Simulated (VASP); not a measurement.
Rb2ZnGaC6N6: relaxation of cell and atoms with PBE

Crystal: Rb2ZnGaC6N6.

```xyz
16
Lattice="0.0000 5.4119 5.4119 5.4119 0.0000 5.4119 5.4119 5.4119 0.0000" Properties=species:S:1:pos:R:3 pbc="T T T"
Rb    2.7060    2.7060    2.7060
Rb    8.1179    8.1179    8.1179
Zn    0.0000    0.0000    0.0000
Ga    5.4119    5.4119    5.4119
C     2.2076    5.4119    5.4119
C     5.4119    2.2076    5.4119
C     5.4119    5.4119    2.2076
C     8.6163    5.4119    5.4119
C     5.4119    8.6163    5.4119
C     5.4119    5.4119    8.6163
N     3.3880    5.4119    5.4119
N     5.4119    3.3880    5.4119
N     5.4119    5.4119    3.3880
N     7.4358    5.4119    5.4119
N     5.4119    7.4358    5.4119
N     5.4119    5.4119    7.4358
```

```
Program                : VASP 6.6.1
Task                   : relaxation of cell and atoms
Functional             : PBE
Potentials or basis    : VASP PAW PBE potentials, release 64 (Rb_sv, Zn, Ga_d, C, N)
Cutoff                 : 600 eV
k mesh                 : 6 × 6 × 6
Occupations            : gaussian, width 0.1 eV
Spin                   : no spin polarisation
Dipole correction      : no
Further INCAR settings : LREAL = Auto; ALGO = Normal; EDIFF = 1e-07; IBRION = 2; EDIFFG = -0.01; NSW = 100; ISIF = 3
```

| Property | Result |
| --- | --- |
| Relaxed volume | 19.86 Å³/atom |
| Relaxed cell | a = 7.659 Å, b = 7.659 Å, c = 7.659 Å, α = 60.00°, β = 60.00°, γ = 60.00° |
| Space group after relaxing (to 0.1 Å) | Fm-3m (No. 225) |
| Energy gained by relaxing | 0.2 meV/atom |
| Ionic steps | 5 |
| Pressure after relaxing | 0.0 GPa |
| Largest force after relaxing | 0.004 eV/Å |
| Band gap on the k mesh | zero (an odd number of electrons rules out a gap without spin polarisation) |

Forces in eV/Å, atoms in the order of the input:
```
Rb   0.000  0.000  0.000
Rb   0.000  0.000  0.000
Zn   0.000  0.000  0.000
Ga   0.000  0.000  0.000
C    0.004  0.000  0.000
C    0.000  0.004  0.000
C    0.000  0.000  0.004
C   -0.004  0.000  0.000
C    0.000 -0.004  0.000
C    0.000  0.000 -0.004
N   -0.001  0.000  0.000
N    0.000 -0.001  0.000
N    0.000  0.000 -0.001
N    0.001  0.000  0.000
N    0.000  0.001  0.000
N    0.000  0.000  0.001
```

Step by step:
```
step  energy change (eV)  largest force (eV/Å)  pressure (GPa)  volume (Å³)
   1              0.0000                0.3506            0.48       317.02
   2              0.3226                3.2338           -3.33       319.77
   3             -0.0036                0.0190            0.09       317.27
   4             -0.0036                0.0115            0.10       317.27
   5             -0.0038                0.0045            0.03       317.74
```

Final structure:
```yaml
crystal:
  lattice:
    - [0.00000, 5.41600, 5.41600]
    - [5.41600, 0.00000, 5.41600]
    - [5.41600, 5.41600, 0.00000]
  atoms:
    - { symbol: Rb, position: [0.25000, 0.25000, 0.25000] }
    - { symbol: Rb, position: [0.75000, 0.75000, 0.75000] }
    - { symbol: Zn, position: [0.00000, 0.00000, 0.00000] }
    - { symbol: Ga, position: [0.50000, 0.50000, 0.50000] }
    - { symbol: C, position: [0.79617, 0.20383, 0.20383] }
    - { symbol: C, position: [0.20383, 0.79617, 0.20383] }
    - { symbol: C, position: [0.20383, 0.20383, 0.79617] }
    - { symbol: C, position: [0.20383, 0.79617, 0.79617] }
    - { symbol: C, position: [0.79617, 0.20383, 0.79617] }
    - { symbol: C, position: [0.79617, 0.79617, 0.20383] }
    - { symbol: N, position: [0.68687, 0.31313, 0.31313] }
    - { symbol: N, position: [0.31313, 0.68687, 0.31313] }
    - { symbol: N, position: [0.31313, 0.31313, 0.68687] }
    - { symbol: N, position: [0.31313, 0.68687, 0.68687] }
    - { symbol: N, position: [0.68687, 0.31313, 0.68687] }
    - { symbol: N, position: [0.68687, 0.68687, 0.31313] }
```

Levels at points of the mesh, in eV from the Fermi level:
```
           k point  band 44  band 45  band 46  band 47  band 48  band 49  band 50  band 51  band 52  band 53
(0.00, 0.00, 0.00)    -6.07    -6.07    -6.07    -3.97    -3.97    -0.13    -0.13    -0.13    -0.05     0.97
(0.50, 0.00, 0.00)    -6.23    -5.74    -5.74    -4.18    -4.18     0.19     0.43     0.48     0.48     0.86
(0.50, 0.50, 0.00)    -6.06    -6.06    -5.84    -4.40    -3.94    -0.14     0.68     0.98     0.98     1.27
```

Run time: 57 min on 1 thread of Intel Xeon 8259CL, on a shared host, peak memory 0.77 GiB.

Caveat: an odd number of electrons without spin polarisation forces a metal; a magnetic or distorted state may lie lower.
